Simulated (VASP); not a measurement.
# Br (Im-3m) in VASP: a series of runs, part 2 of 2

VASP 6.6.1. Earlier steps stand in the parts before.

### Step 3. Relaxation of cell and atoms, LDA, target pressure 35 GPa, at which the enthalpy is minimised

This run uses another cell than the first one, of 16.78 Å³/atom.

INCAR reads:

```
  PREC = Accurate
  ENCUT = 500
  EDIFF = 1E-7
  ISMEAR = -1
  SIGMA = 0.1
  LREAL = False
  LASPH = True
  NELM = 120
  ALGO = Normal
  ISIF = 3
  LWAVE = False
  LCHARG = False
  GGA = CA
  IBRION = 2
  NSW = 32
  EDIFFG = -0.005
  PSTRESS = 350.0
  GGA_COMPAT = False
  NELMIN = 4
```

KPOINTS reads:

```
Automatic mesh
0
Gamma
  16 16 16
```

POSCAR reads:

```
Br
1.0
   -1.6127465907      1.6127465907      1.6127465907
    1.6127465907     -1.6127465907      1.6127465907
    1.6127465907      1.6127465907     -1.6127465907
Br
1
Direct
    0.0000000000      0.0000000000      0.0000000000
```

Potentials or basis: VASP PAW LDA potentials, release 64 (Br).

Started as:

```
cat potpaw_LDA.64/Br/POTCAR > POTCAR
mpirun -np 1 vasp_std > vasp.out
```

OUTCAR:

```text
PREC = Accurate
   ENCUT = 500
   EDIFF = 1E-7
   ISMEAR = -1
   LREAL = False
   LASPH = True
   NELM = 120
   ISIF = 3
   GGA = CA
   IBRION = 2
   NSW = 32
   EDIFFG = -0.005
   PSTRESS = 350.0
   NELMIN = 4

 ion  position               nearest neighbor table
   1  0.000  0.000  0.000-

  LATTYP: Found a body centered cubic cell.
 ALAT       =     3.2254931814

  Lattice vectors:

 A1 = (  -1.6127465907,   1.6127465907,   1.6127465907)
 A2 = (   1.6127465907,  -1.6127465907,   1.6127465907)
 A3 = (   1.6127465907,   1.6127465907,  -1.6127465907)

Analysis of symmetry for initial positions (statically):
=====================================================================
 Subroutine PRICEL returns:
 Original cell was already a primitive cell.

 Routine SETGRP: Setting up the symmetry group for a
 body centered cubic supercell.

 Subroutine GETGRP returns: Found 48 space group operations
 (whereof 48 operations were pure point group operations)
 out of a pool of 48 trial point group operations.

The static configuration has the point symmetry O_h .

Analysis of symmetry for dynamics (positions and initial velocities):
=====================================================================
 Subroutine PRICEL returns:
 Original cell was already a primitive cell.

 Routine SETGRP: Setting up the symmetry group for a
 body centered cubic supercell.

 Subroutine GETGRP returns: Found 48 space group operations
 (whereof 48 operations were pure point group operations)
 out of a pool of 48 trial point group operations.

The dynamic configuration has the point symmetry O_h .

 Subroutine INISYM returns: Found 48 space group operations
 (whereof 48 operations are pure point group operations),
 and found     1 'primitive' translations

----------------------------------------------------------------------------------------

                                     Primitive cell

  volume of cell :      16.7787

  direct lattice vectors                    reciprocal lattice vectors
    -1.612746591  1.612746591  1.612746591     0.000000000  0.310030108  0.310030108
     1.612746591 -1.612746591  1.612746591     0.310030108  0.000000000  0.310030108
     1.612746591  1.612746591 -1.612746591     0.310030108  0.310030108  0.000000000

  length of vectors
     2.793359035  2.793359035  2.793359035     0.438448784  0.438448784  0.438448784

  position of ions in fractional coordinates (direct lattice)
     0.000000000  0.000000000  0.000000000

  ion indices of the primitive-cell ions
   primitive index   ion index
                 1           1

----------------------------------------------------------------------------------------

 KPOINTS: Automatic mesh

Automatic generation of k-mesh.
 Grid dimensions read from file:
 generate k-points for:   16   16   16

 Generating k-lattice:

[... 21 lines left out ...]
  0.187500  0.000000  0.000000     12.000000
  0.250000  0.000000  0.000000     12.000000
  0.312500  0.000000  0.000000     12.000000
[... 16 lines left out ...]
  0.187500  0.187500  0.000000     24.000000
  0.250000  0.187500 -0.000000     48.000000
 [... further k-points ...]
   k-points           NKPTS =    145   k-points in BZ     NKDIM =    145   number of bands    NBANDS=      7
   number of dos      NEDOS =    301   number of ions     NIONS =      1
   total plane-waves  NPLWV =   8000
   dimension x,y,z NGX =    20 NGY =   20 NGZ =   20
   dimension x,y,z NGXF=    40 NGYF=   40 NGZF=   40
   ions per type =               1
   NGX,Y,Z   is equivalent  to a cutoff of  11.90, 11.90, 11.90 a.u.
   NGXF,Y,Z  is equivalent  to a cutoff of  23.81, 23.81, 23.81 a.u.
 SYSTEM =  unknown system
   PREC   = accura    normal or accurate (medium, high low for compatibility)
   ISTART =      0    job   : 0-new  1-cont  2-samecut
   ICHARG =      2    charge: 1-file 2-atom 10-const
   ISPIN  =      1    spin polarized calculation?
   LNONCOLLINEAR =      F non collinear calculations
   LSORBIT =      F    spin-orbit coupling
   LASPH  =      T    aspherical Exc in radial PAW
   ENCUT  =  500.0 eV  36.75 Ry    6.06 a.u.   5.09  5.09  5.09*2*pi/ulx,y,z
   NELM   =    120;   NELMIN=  4; NELMDL= -5     # of ELM steps
   EDIFF  = 0.1E-06   stopping-criterion for ELM
   LREAL  =      F    real-space projection
   EDIFFG = -.5E-02   stopping-criterion for IOM
   NSW    =     32    number of steps for IOM
   IBRION =      2    ionic relax: 0-MD 1-quasi-New 2-CG
   NFREE  =      1    steps in history (QN), initial steepest desc. (CG)
   ISIF   =      3    stress and relaxation
   ISYM   =      2    0-nonsym 1-usesym 2-fastsym
   POTIM  = 0.5000    time-step for ionic-motion
   TEBEG  =    0.0;   TEEND  =   0.0 temperature during run
   PSTRESS=  350.0 pullay stress
   NELECT =       7.0000    total number of electrons
   NUPDOWN=      -1.0000    fix difference up-down
   EMIN   =  10.00;   EMAX   =-10.00  energy-range for DOS
   EFERMI =   0.00;   METHOD = LEGACY
   ISMEAR =    -1;   SIGMA  =   0.10  broadening in eV -4-tet -1-fermi 0-gaus
   EFERMI_NEDOS =   21; number of points for ismear=-14 and -15
   IALGO  =     38    algorithm
   IMIX   =      4    mixing-type and parameters
     AMIX     =   0.40;   BMIX     =  1.00
     AMIX_MAG =   1.60;   BMIX_MAG =  1.00
  volume/ion in A,a.u.               =      16.78       113.23
  Fermi-wavevector in a.u.,A,eV,Ry     =   1.223267  2.311640 20.359527  1.496383
  Thomas-Fermi vector in A             =   2.358384
   LORBIT       =      0    0 simple, 1 ext, 2 COOP (PROOUT), +10 PAW based schemes
   GGA     = CA    functional components
   LHFCALC =     F    Hartree Fock is set to
   AEXX    =    0.0000 exact exchange contribution
   IVDW    =     0    specifies the selected vdW correction
   LEPSILON=     F    determine dielectric tensor
   LRPA    =     F    only Hartree local field effects (RPA)
 conjugate gradient relaxation of ions
 non-spin polarized calculation
  energy-cutoff  :      500.00
  volume of cell :       16.78
 maximum number of plane-waves:       438
   NGX = 11   NGY = 11   NGZ = 11

--------------------------------------- Ionic step        1  -------------------------------------------

 number of electron       7.0000003 magnetization

 Free energy of the ion-electron system (eV)
  ---------------------------------------------------
  ext. energy  EPLUGINS =         0.00000000
  ---------------------------------------------------
  free energy    TOTEN  =        -1.14202846 eV

  energy without entropy =       -1.11297963  energy(sigma->0) =       -1.12750405

------------------------ aborting loop because EDIFF is reached ----------------------------------------

  FORCE on cell =-STRESS in cart. coord.  units (eV):
  Direction    XX          YY          ZZ          XY          YZ          ZX
  --------------------------------------------------------------------------------------
  -------------------------------------------------------------------------------------
  Total        3.6999460      3.6999460      3.6999460      0.0000000     -0.0000000     -0.0000000
  in kB      353.3032069    353.3032069    353.3032069      0.0000000     -0.0000000     -0.0000000
  external PRESSURE =       3.3032069 kB  Pullay stress =     350.0000000 kB
[... 61 lines left out ...]
--------------------------------------- Ionic step        3  -------------------------------------------

 number of electron       7.0000003 magnetization

 Free energy of the ion-electron system (eV)
  ---------------------------------------------------
  ext. energy  EPLUGINS =         0.00000000
  ---------------------------------------------------
  free energy    TOTEN  =        -1.14851831 eV

  energy without entropy =       -1.11939334  energy(sigma->0) =       -1.13395582

 E-fermi :   7.8638     XC(G=0): -11.7451

 val. band max:        7.8455427680   @ k =  -0.2500   0.2500   0.1250
 cond. band min:       7.8642316680   @ k =   0.3125   0.1875   0.0000
 fundamental gap:      0.0186889000
 Fermi energy:         7.8637872791

 k-point     1 :       0.0000    0.0000    0.0000
  band No.  band energies     occupation
      1     -11.6283      2.00000
      2       9.6605      0.00000
      3       9.6605      0.00000
      4       9.6605      0.00000
      5      19.5146      0.00000
      6      20.6159      0.00000
      7      20.6159      0.00000
[... 221 lines left out ...]
 k-point    24 :       0.2500    0.1875   -0.0000
  band No.  band energies     occupation
      1      -8.6309      2.00000
      2       1.5552      2.00000
      3       4.8717      2.00000
      4       8.0495      0.27010
      5      16.7358      0.00000
      6      18.6570      0.00000
      7      22.8809      0.00000

 [... further k-points ...]

------------------------ aborting loop because EDIFF is reached ----------------------------------------

  FORCE on cell =-STRESS in cart. coord.  units (eV):
  Direction    XX          YY          ZZ          XY          YZ          ZX
  --------------------------------------------------------------------------------------
  -------------------------------------------------------------------------------------
  Total        3.6718072      3.6718072      3.6718072     -0.0000000     -0.0000000     -0.0000000
  in kB      349.9995033    349.9995033    349.9995033     -0.0000000     -0.0000000     -0.0000000
  external PRESSURE =      -0.0004967 kB  Pullay stress =     350.0000000 kB
[... 20 lines left out ...]
  energy  without entropy=       -1.1193933358  energy(sigma->0) =       -1.13395582

  enthalpy is  TOTEN    =         2.5232941519 eV   P V=        3.6718124572

 reached required accuracy - stopping structural energy minimisation
```

CONTCAR:

```text
Br
   1.00000000000000
    -1.6136933621037450    1.6136933621037450    1.6136933621037450
     1.6136933621037450   -1.6136933621037450    1.6136933621037450
     1.6136933621037450    1.6136933621037450   -1.6136933621037450
  Br
     1
Direct
     0.0000000000000000    0.0000000000000000    0.0000000000000000

  0.00000000E+00  0.00000000E+00  0.00000000E+00
```

Wall time 28 s (1 thread of Intel Xeon 8481C, shared host); peak memory 0.13 GiB.

Results:

* Free energy: -1.1485 eV
* Relaxed volume: 16.81 Å³/atom
* Relaxed cell: a = 2.795 Å, b = 2.795 Å, c = 2.795 Å, α = 109.47°, β = 109.47°, γ = 109.47°
* Space group after relaxing (to 0.1 Å): Im-3m (No. 229)
* Energy change on relaxing (the run minimises the enthalpy): -6.5 meV/atom
* Ionic steps: 3
* Pressure after relaxing: 35.0 GPa
* Band gap on the k mesh: zero (an odd number of electrons rules out a gap without spin polarisation)

The path:
| step | energy change (eV) | largest force (eV/Å) | pressure (GPa) | volume (Å³) |
| --- | --- | --- | --- | --- |
| 1 | 0.0000 | 0.0000 | 35.33 | 16.78 |
| 2 | -0.0183 | 0.0000 | 34.39 | 16.86 |
| 3 | -0.0065 | 0.0000 | 35.00 | 16.81 |

Final structure:
```cif
data_structure
_symmetry_space_group_name_H-M 'P 1'
_symmetry_Int_Tables_number 1
_cell_length_a 2.7950
_cell_length_b 2.7950
_cell_length_c 2.7950
_cell_angle_alpha 109.471
_cell_angle_beta 109.471
_cell_angle_gamma 109.471
_cell_volume 16.81
loop_
_atom_site_label
_atom_site_type_symbol
_atom_site_fract_x
_atom_site_fract_y
_atom_site_fract_z
_atom_site_occupancy
Br1 Br 0.00000 0.00000 0.00000 1
```

Caveat: the cell is relaxed towards a set pressure, so the run minimises the enthalpy, not the energy; an odd number of electrons without spin polarisation forces a metal; a magnetic or distorted state may lie lower.

### Step 4. Single point, LDA

This run uses another cell than the first one, of 16.78 Å³/atom.

INCAR reads:

```
SYSTEM = Br
PREC = Accurate
ENCUT = 500
EDIFF = 1E-6
ISMEAR = -1
SIGMA = 0.1
LREAL = .False.
LASPH = .True.
NELM = 120
ALGO = Normal
ISIF = 2
LWAVE = .False.
LCHARG = .True.
GGA = CA
LELF = .True.
LVHAR = .True.
NBANDS = 10
GGA_COMPAT = .False.
```

KPOINTS reads:

```
Automatic mesh
0
Gamma
  16 16 16
  0 0 0
```

POSCAR is that of step 3.

Potentials or basis: VASP PAW LDA potentials, release 64 (Br).

Started as:

```
cat potpaw_LDA.64/Br/POTCAR > POTCAR
mpirun -np 1 vasp_std > vasp.out
```

OUTCAR:

```text
SYSTEM = Br
   PREC = Accurate
   ENCUT = 500
   EDIFF = 1E-6
   ISMEAR = -1
   LREAL = .False.
   LASPH = .True.
   NELM = 120
   ISIF = 2
   GGA = CA

 ion  position               nearest neighbor table
   1  0.000  0.000  0.000-

  LATTYP: Found a body centered cubic cell.
 ALAT       =     3.2254931814

  Lattice vectors:

 A1 = (  -1.6127465907,   1.6127465907,   1.6127465907)
 A2 = (   1.6127465907,  -1.6127465907,   1.6127465907)
 A3 = (   1.6127465907,   1.6127465907,  -1.6127465907)

Analysis of symmetry for initial positions (statically):
=====================================================================
 Subroutine PRICEL returns:
 Original cell was already a primitive cell.

 Routine SETGRP: Setting up the symmetry group for a
 body centered cubic supercell.

 Subroutine GETGRP returns: Found 48 space group operations
 (whereof 48 operations were pure point group operations)
 out of a pool of 48 trial point group operations.

The static configuration has the point symmetry O_h .

[... 161 lines left out ...]
 fundamental gap:      0.0133144991
 Fermi energy:         7.8931450299

 k-point     1 :       0.0000    0.0000    0.0000
  band No.  band energies     occupation
      1     -11.6203      2.00000
      2       9.6958      0.00000
      3       9.6958      0.00000
      4       9.6958      0.00000
      5      19.5673      0.00000
      6      20.6455      0.00000
      7      20.6455      0.00000
      8      20.6455      0.00000
      9      24.0883      0.00000
     10      24.0883      0.00000
[... 287 lines left out ...]
 k-point    24 :       0.2500    0.1875   -0.0000
  band No.  band energies     occupation
      1      -8.6147      2.00000
      2       1.5727      2.00000
      3       4.8923      2.00000
      4       8.0790      0.26986
      5      16.7643      0.00000
      6      18.6888      0.00000
      7      22.9170      0.00000
      8      24.6033      0.00000
      9      28.5453      0.00000
     10      29.5448      0.00000

 [... further k-points ...]

------------------------ aborting loop because EDIFF is reached ----------------------------------------

  FORCE on cell =-STRESS in cart. coord.  units (eV):
  Direction    XX          YY          ZZ          XY          YZ          ZX
  --------------------------------------------------------------------------------------
  -------------------------------------------------------------------------------------
  Total        3.7023751      3.7023751      3.7023751      0.0000000     -0.0000000      0.0000000
  in kB      353.5351623    353.5351623    353.5351623      0.0000000     -0.0000000      0.0000000
  external PRESSURE =     353.5351623 kB  Pullay stress =       0.0000000 kB

 VOLUME and BASIS-vectors are now :
 -----------------------------------------------------------------------------
  energy-cutoff  :      500.00
  volume of cell :       16.78
      direct lattice vectors                 reciprocal lattice vectors
    -1.612746591  1.612746591  1.612746591     0.000000000  0.310030108  0.310030108
     1.612746591 -1.612746591  1.612746591     0.310030108  0.000000000  0.310030108
     1.612746591  1.612746591 -1.612746591     0.310030108  0.310030108  0.000000000

 POSITION                                       TOTAL-FORCE (eV/Angst)
 -----------------------------------------------------------------------------------
      0.00000      0.00000      0.00000         0.000000     -0.000000      0.000000
 -----------------------------------------------------------------------------------
    total drift:                                0.000000      0.000000     -0.000000

  FREE ENERGIE OF THE ION-ELECTRON SYSTEM (eV)
  ---------------------------------------------------
  free  energy   TOTEN  =        -1.1420284467 eV

  energy  without entropy=       -1.1129789270  energy(sigma->0) =       -1.12750369
```

OSZICAR:

```text
N       E                     dE             d eps       ncg     rms          rms(c)
DAV:   1     0.167650273080E+02    0.16765E+02   -0.32325E+03  2940   0.553E+02
DAV:   2    -0.688644647173E+00   -0.17454E+02   -0.16860E+02  3868   0.986E+01
DAV:   3    -0.114391463694E+01   -0.45527E+00   -0.43684E+00  3522   0.135E+01
DAV:   4    -0.114478766056E+01   -0.87302E-03   -0.87286E-03  3476   0.704E-01
DAV:   5    -0.114478882122E+01   -0.11607E-05   -0.11618E-05  3424   0.251E-02    0.115E+01
DAV:   6    -0.114267901814E+01    0.21098E-02   -0.17107E-03  3256   0.212E-01    0.690E+00
DAV:   7    -0.114207404939E+01    0.60497E-03   -0.23856E-03  3252   0.256E-01    0.636E-02
DAV:   8    -0.114202887403E+01    0.45175E-04   -0.11569E-04  3172   0.605E-02    0.125E-02
DAV:   9    -0.114202844674E+01    0.42729E-06   -0.61904E-06  3484   0.152E-02
   1 F= -.11420284E+01 E0= -.11275037E+01  d E =-.290495E-01
```

Wall time 7.7 s (1 thread of Intel Xeon 8481C, shared host); peak memory 0.13 GiB.

What came out:

- Free energy: -1.1420 eV
- Pressure: 35.4 GPa
- Band gap on the k mesh: zero (an odd number of electrons rules out a gap without spin polarisation)

Caveat: the cell stands under pressure; an odd number of electrons without spin polarisation forces a metal; a magnetic or distorted state may lie lower.

### Step 5. The runs side by side

| task | cell | gap on the mesh (eV) | pressure (GPa) |
| --- | --- | --- | --- |
| relaxation of cell and atoms | relaxed to 35 GPa from a = 2.779 Å, angles 109.5°, 1 atom | none | 35.0 |
| relaxation of cell and atoms | relaxed to 35 GPa from a = 2.793 Å, angles 109.5°, 1 atom | none | 35.0 |
| single point | a = 2.793 Å, angles 109.5°, 1 atom | none | 35.4 |

Alike in all rows: level LDA; potentials or basis VASP PAW LDA potentials, release 64 (Br); no spin polarisation; k mesh 16 × 16 × 16; cutoff (eV) 500; smearing fermi-dirac 0.1 eV.

Caveats: an odd number of electrons without spin polarisation forces a metal; a magnetic or distorted state may lie lower; the cell is relaxed towards a set pressure, so the run minimises the enthalpy, not the energy (at least some runs); the cell stands under pressure (at least some runs).

Total energies depend on the potentials used, so only differences within one code and one set of settings carry meaning.
